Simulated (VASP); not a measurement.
Set up this calculation in VASP 6.6.1, as the native input.

- Task: single point
- Functional: PBEsol
- Potentials or basis: VASP PAW PBE potentials, release 64 (Ba_sv, Ti_sv, O, Si, Cl)
- Cutoff: 520 eV
- k mesh: 2 × 2 × 1
- Occupations: fermi-dirac, width 0.05 eV
- Spin: no spin polarisation
- Dipole correction: no
- Further INCAR settings: LREAL = Auto; ALGO = Normal; EDIFF = 1e-07; NBANDS = 84

The structure of Ba3Ti3SiCl2O9 lies in POSCAR:

```
Ba3Ti3SiCl2O9
1.0
    5.6540340000      0.0000000000      0.0000000000
   -2.8270170000      4.8965370000      0.0000000000
    0.0000000000      0.0000000000     20.7113680000
Ba Ti O Si Cl
3 3 9 1 2
Direct
    0.0000000000      0.0000000000      0.0482826629
    0.6669371106      0.3330312831      0.1521869536
    0.3362988318      0.6632238253      0.2738689207
    0.3333376221      0.6666752442      0.1002106669
    0.0017222787     -0.0021443726      0.2266243350
    0.6736853226      0.3260467551      0.3128909689
    0.4973617069      0.9947234137      0.0530626466
    0.0052660640      0.5026409481      0.0530626466
    0.4973748840      0.5026409481      0.0530626466
    0.1700086631      0.3273538013      0.1789645184
    0.6724661145      0.8293003811      0.1788824379
    0.1663938200      0.8329968711      0.1807220074
    0.8322748641      0.6521752006      0.2914920927
    0.3481839354      0.1680371250      0.2911058313
    0.8323046159      0.1662807817      0.2876343079
    1.0186548443      0.2047773763      0.4732811469
    1.1846832002      0.0131725748      0.5270149224
    0.8596929299      0.3228608300      0.5488000599
```

These files were run (other wordings do the same):

INCAR

```
SYSTEM = Ba3Ti3SiCl2O9
PREC = Accurate
ENCUT = 520
EDIFF = 1E-7
ISMEAR = -1
SIGMA = 0.05
LREAL = Auto
LASPH = .TRUE.
NELM = 80
ALGO = Normal
ISIF = 2
LWAVE = .FALSE.
LCHARG = .TRUE.
GGA = PS
LELF = .TRUE.
LVHAR = .TRUE.
NBANDS = 84
```

KPOINTS

```
regular mesh
0
G
  2 2 1
  0 0 0
```

Potentials or basis: VASP PAW PBE potentials, release 64 (Ba_sv, Ti_sv, O, Si, Cl).

The run is started by

```sh
$ cat potpaw_PBE.64/Ba_sv/POTCAR potpaw_PBE.64/Ti_sv/POTCAR potpaw_PBE.64/O/POTCAR potpaw_PBE.64/Si/POTCAR potpaw_PBE.64/Cl/POTCAR > POTCAR
$ mpirun -np 1 vasp_std > vasp.out
```

Results of the run:

| Property | Result |
| --- | --- |
| Largest force | 5.402 eV/Å |
| Band gap on the k mesh | zero (filled and empty bands overlap) |

Caveat: the k points lie up to 0.64 Å⁻¹ apart; there is no dipole correction, which matters where the two faces differ; the PAW data sets were made with another functional, which shifts forces and pressure a little; spin-orbit coupling is left out, which moves the levels of the heavy elements; semilocal functionals often make such compounds metallic where correlation or magnetic order opens a gap, which also shifts bond lengths.

Run time: 17 min on 1 thread of Oxide Virtual Turin-like Processor (shared host), peak memory 0.65 GiB.
